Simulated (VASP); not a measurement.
# Si (I4_1/amd) in VASP: a series of runs

Si is run at these levels: LDA; tasks: single point.

All numbers are computed with VASP 6.6.1; they aren't measurements. Logs are shortened: lines on timing, memory, paths and dates and some standing lists are left out, and cuts for length are marked.

### Step 1. The cell of the first run

The structure is tetragonal, space group I4_1/amd (No. 141). The conventional cell has a = 4.619 Å, b = 4.619 Å, c = 2.521 Å, α = 90.00°, β = 90.00°, γ = 90.00°. Within 3.2 Å of Si (site symmetry -4m2) lie 10 Si at 2.39 to 2.98 Å.

### Step 2. Single point, LDA

Contents of INCAR:

```
SYSTEM = Si
ALGO = Normal
EDIFF = 1E-6
ENCUT = 500
GGA = CA
GGA_COMPAT = .False.
ISIF = 2
ISMEAR = 0
LASPH = .True.
LCHARG = .False.
LREAL = .False.
LWAVE = .False.
NBANDS = 11
NELM = 120
PREC = Accurate
SIGMA = 0.05
```

Contents of KPOINTS:

```
k-points
0
Gamma
  20 20 20
  0 0 0
```

Contents of POSCAR:

```
Si
1.0
   -2.3097010917      2.3097010917      1.2604354434
    2.3097010917     -2.3097010917      1.2604354434
    2.3097010917      2.3097010917     -1.2604354434
Si
2
Direct
    0.0000000000      0.0000000000      0.0000000000
    0.7500000000      0.2500000000      0.5000000000
```

Potentials or basis: VASP PAW LDA potentials, release 64 (Si).

Run with:

```
$ cat potpaw_LDA.64/Si/POTCAR > POTCAR
$ mpirun -np 1 vasp_std > vasp.out
```

OUTCAR:

```text
SYSTEM = Si
   EDIFF = 1E-6
   ENCUT = 500
   GGA = CA
   ISIF = 2
   ISMEAR = 0
   LASPH = .True.
   LREAL = .False.
   NELM = 120
   PREC = Accurate

 ion  position               nearest neighbor table
   1  0.000  0.000  0.000-   2 2.39   2 2.39   2 2.39   2 2.39   2 2.98   2 2.98   2 2.98   2 2.98

   2  0.750  0.250  0.500-   1 2.39   1 2.39   1 2.39   1 2.39   1 2.98   1 2.98   1 2.98   1 2.98

  LATTYP: Found a body centered tetragonal cell.
 ALAT       =     4.6194021834
 C/A-ratio  =     0.5457136631

  Lattice vectors:

 A1 = (  -2.3097010917,   2.3097010917,   1.2604354434)
 A2 = (   2.3097010917,  -2.3097010917,   1.2604354434)
 A3 = (   2.3097010917,   2.3097010917,  -1.2604354434)

Analysis of symmetry for initial positions (statically):
=====================================================================
 Subroutine PRICEL returns:
 Original cell was already a primitive cell.

 Routine SETGRP: Setting up the symmetry group for a
 body centered tetragonal supercell.

 Subroutine GETGRP returns: Found 16 space group operations
 (whereof  8 operations were pure point group operations)
 out of a pool of 16 trial point group operations.

The static configuration has the point symmetry D_2d.
 The point group associated with its full space group is D_4h.

Analysis of symmetry for dynamics (positions and initial velocities):
=====================================================================
 Subroutine PRICEL returns:
 Original cell was already a primitive cell.

 Routine SETGRP: Setting up the symmetry group for a
 body centered tetragonal supercell.

 Subroutine GETGRP returns: Found 16 space group operations
 (whereof  8 operations were pure point group operations)
 out of a pool of 16 trial point group operations.

The dynamic configuration has the point symmetry D_2d.
 The point group associated with its full space group is D_4h.

 Subroutine INISYM returns: Found 16 space group operations
 (whereof  8 operations are pure point group operations),
 and found     1 'primitive' translations

----------------------------------------------------------------------------------------

                                     Primitive cell

  volume of cell :      26.8963

  direct lattice vectors                    reciprocal lattice vectors
    -2.309701092  2.309701092  1.260435443     0.000000000  0.216478228  0.396688305
     2.309701092 -2.309701092  1.260435443     0.216478228  0.000000000  0.396688305
     2.309701092  2.309701092 -1.260435443     0.216478228  0.216478228  0.000000000

  length of vectors
     3.501162060  3.501162060  3.501162060     0.451911977  0.451911977  0.306146446

  position of ions in fractional coordinates (direct lattice)
     0.000000000  0.000000000  0.000000000
     0.750000000  0.250000000  0.500000000

  ion indices of the primitive-cell ions
   primitive index   ion index
                 1           1
                 2           2

----------------------------------------------------------------------------------------

 KPOINTS: k-points

Automatic generation of k-mesh.
 Grid dimensions read from file:
 generate k-points for:   20   20   20

 Generating k-lattice:

  Cartesian coordinates                     Fractional coordinates (reciprocal lattice)
     0.000000000  0.010823911  0.019834415     0.050000000  0.000000000 -0.000000000
     0.010823911  0.000000000  0.019834415     0.000000000  0.050000000 -0.000000000
     0.010823911  0.010823911  0.000000000     0.000000000  0.000000000  0.050000000

  Length of vectors
     0.022595599  0.022595599  0.015307322

  Shift w.r.t. Gamma in fractional coordinates (k-lattice)
     0.000000000  0.000000000  0.000000000

 Subroutine IBZKPT returns following result:
 ===========================================

 Found    641 irreducible k-points:

 Following reciprocal coordinates:
            Coordinates               Weight
  0.000000  0.000000  0.000000      1.000000
  0.050000  0.000000 -0.000000      8.000000
  0.100000  0.000000  0.000000      8.000000
  0.150000  0.000000  0.000000      8.000000
  0.200000  0.000000  0.000000      8.000000
  0.250000  0.000000  0.000000      8.000000
[... 16 lines left out ...]
 -0.400000  0.050000  0.000000     16.000000
 -0.350000  0.050000  0.000000     16.000000
 [... further k-points ...]
   k-points           NKPTS =    641   k-points in BZ     NKDIM =    641   number of bands    NBANDS=     11
   number of dos      NEDOS =    301   number of ions     NIONS =      2
   total plane-waves  NPLWV =  21952
   dimension x,y,z NGX =    28 NGY =   28 NGZ =   28
   dimension x,y,z NGXF=    56 NGYF=   56 NGZF=   56
   ions per type =               2
   NGX,Y,Z   is equivalent  to a cutoff of  13.30, 13.30, 13.30 a.u.
   NGXF,Y,Z  is equivalent  to a cutoff of  26.59, 26.59, 26.59 a.u.
 SYSTEM =  Si
   PREC   = accura    normal or accurate (medium, high low for compatibility)
   ISTART =      0    job   : 0-new  1-cont  2-samecut
   ICHARG =      2    charge: 1-file 2-atom 10-const
   ISPIN  =      1    spin polarized calculation?
   LNONCOLLINEAR =      F non collinear calculations
   LSORBIT =      F    spin-orbit coupling
   LASPH  =      T    aspherical Exc in radial PAW
   ENCUT  =  500.0 eV  36.75 Ry    6.06 a.u.   6.38  6.38  6.38*2*pi/ulx,y,z
   NELM   =    120;   NELMIN=  2; NELMDL= -5     # of ELM steps
   EDIFF  = 0.1E-05   stopping-criterion for ELM
   LREAL  =      F    real-space projection
   EDIFFG = 0.1E-04   stopping-criterion for IOM
   NSW    =      0    number of steps for IOM
   IBRION =     -1    ionic relax: 0-MD 1-quasi-New 2-CG
   NFREE  =      0    steps in history (QN), initial steepest desc. (CG)
   ISIF   =      2    stress and relaxation
   ISYM   =      2    0-nonsym 1-usesym 2-fastsym
   POTIM  = 0.5000    time-step for ionic-motion
   TEBEG  =    0.0;   TEEND  =   0.0 temperature during run
   PSTRESS=    0.0 pullay stress
   NELECT =       8.0000    total number of electrons
   NUPDOWN=      -1.0000    fix difference up-down
   EMIN   =  10.00;   EMAX   =-10.00  energy-range for DOS
   EFERMI =   0.00;   METHOD = LEGACY
   ISMEAR =     0;   SIGMA  =   0.05  broadening in eV -4-tet -1-fermi 0-gaus
   EFERMI_NEDOS =   21; number of points for ismear=-14 and -15
   IALGO  =     38    algorithm
   IMIX   =      4    mixing-type and parameters
     AMIX     =   0.40;   BMIX     =  1.00
     AMIX_MAG =   1.60;   BMIX_MAG =  1.00
  volume/ion in A,a.u.               =      13.45        90.75
  Fermi-wavevector in a.u.,A,eV,Ry     =   1.092800  2.065093 16.248245  1.194212
  Thomas-Fermi vector in A             =   2.229073
   LORBIT       =      0    0 simple, 1 ext, 2 COOP (PROOUT), +10 PAW based schemes
   GGA     = CA    functional components
   LHFCALC =     F    Hartree Fock is set to
   AEXX    =    0.0000 exact exchange contribution
   IVDW    =     0    specifies the selected vdW correction
   LEPSILON=     F    determine dielectric tensor
   LRPA    =     F    only Hartree local field effects (RPA)
 non-spin polarized calculation
 Gauss-broadening in eV      SIGMA  =   0.05
  energy-cutoff  :      500.00
  volume of cell :       26.90
 maximum number of plane-waves:       705
 NGX is ok and might be reduce to    28

 number of electron       8.0000000 magnetization

 Free energy of the ion-electron system (eV)
  ---------------------------------------------------
  ext. energy  EPLUGINS =         0.00000000
  ---------------------------------------------------
  free energy    TOTEN  =       -11.39177997 eV

  energy without entropy =      -11.39102082  energy(sigma->0) =      -11.39140039

 E-fermi :  10.7782     XC(G=0): -11.4944

 val. band max:       10.7717413494   @ k =   0.3500   0.2500   0.0000
 cond. band min:      10.7902484017   @ k =   0.4000   0.3000   0.0000
 fundamental gap:      0.0185070523
 Fermi energy:        10.7782438410

 k-point     1 :       0.0000    0.0000    0.0000
  band No.  band energies     occupation
      1      -4.0403      2.00000
      2       7.9755      2.00000
      3       7.9755      2.00000
      4       8.9721      2.00000
      5      11.8126      0.00000
      6      18.7454      0.00000
      7      20.5483      0.00000
      8      20.5483      0.00000
      9      21.2085      0.00000
     10      21.4450      0.00000
     11      22.5004      0.00000

 k-point     2 :       0.0500    0.0000   -0.0000
  band No.  band energies     occupation
      1      -3.9667      2.00000
      2       7.7408      2.00000
      3       7.9326      2.00000
      4       9.3293      2.00000
      5      11.9914      0.00000
      6      18.3649      0.00000
      7      19.7599      0.00000
      8      20.4724      0.00000
      9      20.5891      0.00000
     10      21.8365      0.00000
     11      22.7580      0.00000

 k-point     3 :       0.1000    0.0000    0.0000
  band No.  band energies     occupation
      1      -3.7459      2.00000
      2       7.3914      2.00000
      3       7.8358      2.00000
      4      10.0380      2.00000
      5      12.4940      0.00000
      6      17.4677      0.00000
      7      18.1052      0.00000
      8      20.0156      0.00000
      9      20.0547      0.00000
     10      20.9102      0.00000
     11      22.7553      0.00000
[... 267 lines left out ...]
 k-point    23 :      -0.4000    0.0500    0.0000
  band No.  band energies     occupation
      1      -0.2062      2.00000
      2       6.6184      2.00000
      3       7.6077      2.00000
      4       8.1591      2.00000
      5      11.6675      0.00000
      6      13.7779      0.00000
      7      15.5539      0.00000
      8      16.9529      0.00000
      9      18.3156      0.00000
     10      19.5898      0.00000
     11      24.0150      0.00000

 k-point    24 :      -0.3500    0.0500    0.0000
  band No.  band energies     occupation
      1      -1.1770      2.00000
      2       6.3733      2.00000
      3       7.8530      2.00000
      4       9.3503      2.00000
      5      12.6449      0.00000
      6      14.7389      0.00000
      7      15.4457      0.00000
      8      16.4302      0.00000
      9      18.0849      0.00000
     10      18.6911      0.00000
     11      23.3061      0.00000

 [... further k-points ...]

------------------------ aborting loop because EDIFF is reached ----------------------------------------

  FORCE on cell =-STRESS in cart. coord.  units (eV):
  Direction    XX          YY          ZZ          XY          YZ          ZX
  --------------------------------------------------------------------------------------
  -------------------------------------------------------------------------------------
  Total        2.3753164      2.3753164      2.3700455      0.0000000      0.0000000      0.0000000
  in kB      141.4946112    141.4946112    141.1806249      0.0000000      0.0000000      0.0000000
  external PRESSURE =     141.3899491 kB  Pullay stress =       0.0000000 kB

 VOLUME and BASIS-vectors are now :
 -----------------------------------------------------------------------------
  energy-cutoff  :      500.00
  volume of cell :       26.90
      direct lattice vectors                 reciprocal lattice vectors
    -2.309701092  2.309701092  1.260435443     0.000000000  0.216478228  0.396688305
     2.309701092 -2.309701092  1.260435443     0.216478228  0.000000000  0.396688305
     2.309701092  2.309701092 -1.260435443     0.216478228  0.216478228  0.000000000

 POSITION                                       TOTAL-FORCE (eV/Angst)
 -----------------------------------------------------------------------------------
      0.00000      0.00000      0.00000         0.000000     -0.000000      0.000000
      0.00000      2.30970      0.63022        -0.000000      0.000000     -0.000000
 -----------------------------------------------------------------------------------
    total drift:                                0.000000     -0.000000     -0.000000

  FREE ENERGIE OF THE ION-ELECTRON SYSTEM (eV)
  ---------------------------------------------------
  free  energy   TOTEN  =       -11.3917799662 eV

  energy  without entropy=      -11.3910208216  energy(sigma->0) =      -11.39140039
```

It took 2 min on 1 thread of Intel Xeon (Emerald Rapids), shared host; peak memory 0.25 GiB.

What came out:

- Free energy: -11.3918 eV
- Pressure: 14.1 GPa
- Band gap on the k mesh: zero (bands 4 and 5 overlap by 7.17 eV)

Levels at points of the mesh, in eV from the Fermi level:
| k point | band 1 | band 2 | band 3 | band 4 | band 5 | band 6 | band 7 | band 8 |
| --- | --- | --- | --- | --- | --- | --- | --- | --- |
| (0.00, 0.00, 0.00) | -14.82 | -2.80 | -2.80 | -1.81 | 1.03 | 7.97 | 9.77 | 9.77 |
| (0.50, 0.00, 0.00) | -7.84 | -7.38 | -2.34 | -1.84 | -1.26 | 0.75 | 5.00 | 5.75 |
| (0.50, 0.50, 0.00) | -11.48 | -11.48 | 0.20 | 0.20 | 2.63 | 2.63 | 9.49 | 9.49 |
| (0.50, 0.50, 0.50) | -8.76 | -8.76 | -7.58 | -7.58 | 6.47 | 6.47 | 14.36 | 14.36 |

Caveat: the cell stands under pressure.

### Step 3. Single point, LDA

Contents of INCAR:

```
PREC = Accurate ; ENCUT = 500
EDIFF = 1E-6 ; ISMEAR = 0
SIGMA = 0.05 ; LREAL = False
LASPH = True ; NELM = 120
ALGO = Normal ; ISIF = 2
LWAVE = False ; LCHARG = True
GGA = CA ; LELF = True
LVHAR = True ; NBANDS = 11
GGA_COMPAT = False
```

Contents of KPOINTS:

```
regular mesh
0
Gamma
  20 20 20
```

POSCAR is that of step 2.

Potentials or basis: VASP PAW LDA potentials, release 64 (Si).

Run with:

```
$ cat potpaw_LDA.64/Si/POTCAR > POTCAR
$ mpirun -np 1 vasp_std > vasp.out
```

Run time: 3 min. Hardware: 1 thread of Intel Xeon 8481C, shared host; peak memory 0.25 GiB.

The run converged. Its results:

| Property | Result |
| --- | --- |
| Free energy | -11.3918 eV |
| Pressure | 14.1 GPa |
| Band gap on the k mesh | zero (bands 4 and 5 overlap by 7.17 eV) |

Levels at points of the mesh, in eV from the Fermi level:
```
           k point  band 1  band 2  band 3  band 4  band 5  band 6  band 7  band 8  band 9
(0.00, 0.00, 0.00)  -14.82   -2.80   -2.80   -1.81    1.03    7.97    9.77    9.77   10.43
(0.50, 0.00, 0.00)   -7.84   -7.38   -2.34   -1.84   -1.26    0.75    5.00    5.75    9.70
(0.50, 0.50, 0.00)  -11.48  -11.48    0.20    0.20    2.63    2.63    9.49    9.49   10.18
(0.50, 0.50, 0.50)   -8.76   -8.76   -7.58   -7.58    6.47    6.47   14.36   14.36   14.74
```

Caveat: the cell stands under pressure.
